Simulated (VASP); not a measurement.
Runs of VASP 6.6.1 on WSe2. The structure is that of space group Cm (No. 8), or close to it. The cells are those of the table. 

```tsv
level	U	cell	gap on the mesh (eV)	pressure (GPa)	largest force (eV/Å)
PBEsol	-	a = 3.271, b = 3.271, c = 13.254 Å, angles 86.5, 86.5, 60.0°, 6 atoms	none	(b)	3.78
PBEsol	-	a = 3.271, b = 3.271, c = 13.296 Å, angles 84.7, 84.7, 60.0°, 6 atoms	none	3.1	2.80
PBEsol	-	a = 3.271, b = 3.271, c = 14.204 Å, angles 71.5, 71.5, 60.0°, 6 atoms	(a)	4.1	6.28
PBEsol	-	a = 3.271, b = 3.271, c = 13.521 Å, angles 79.5, 79.5, 60.0°, 6 atoms	none	16.6	18.73
PBEsol+U	W d U = 3.0 eV	a = 3.271, b = 3.271, c = 13.521 Å, angles 79.5, 79.5, 60.0°, 6 atoms	0.02	18.6	19.07
```

Alike in all rows: task single point; potentials or basis VASP PAW PBE potentials, release 64 (W_sv, Se); no spin polarisation; k mesh 9 × 9 × 2; cutoff (eV) 520; smearing gaussian 0.05 eV.

Question: Fill in the values left out.

Answer: (a) 1.10; (b) 4.8.

Caveats: the PAW data sets were made with another functional, which shifts forces and pressure a little; spin-orbit coupling is left out, which moves the levels of the heavy elements; this functional lacks dispersion, which binds layers or chains, so the pressure and a relaxed spacing across them are unreliable; the stress differs along the axes, from 1 to 9 GPa (at least some runs); the cell stands under pressure (at least some runs); the stress differs along the axes, from 1 to 8 GPa (at least some runs); the stress differs along the axes, from 3 to 36 GPa (at least some runs).

A k mesh can miss the band edges, and the runs leave out spin-orbit coupling on Se, W.

A gap of «none» marks levels without a gap at the run's occupations.

Wall times with 6 atoms in the input: PBEsol single point (4 runs), 2 to 2.3 min each; PBEsol+U single point, 3 min. They ran on one MPI rank of AMD EPYC 9R45 (Zen 5) or Intel Xeon Platinum 8488C (Sapphire Rapids). Launch command: `mpirun -np 1 vasp_std > vasp.out`. The times give a sense of scale, and aren't a controlled comparison. The hosts were shared with other jobs.
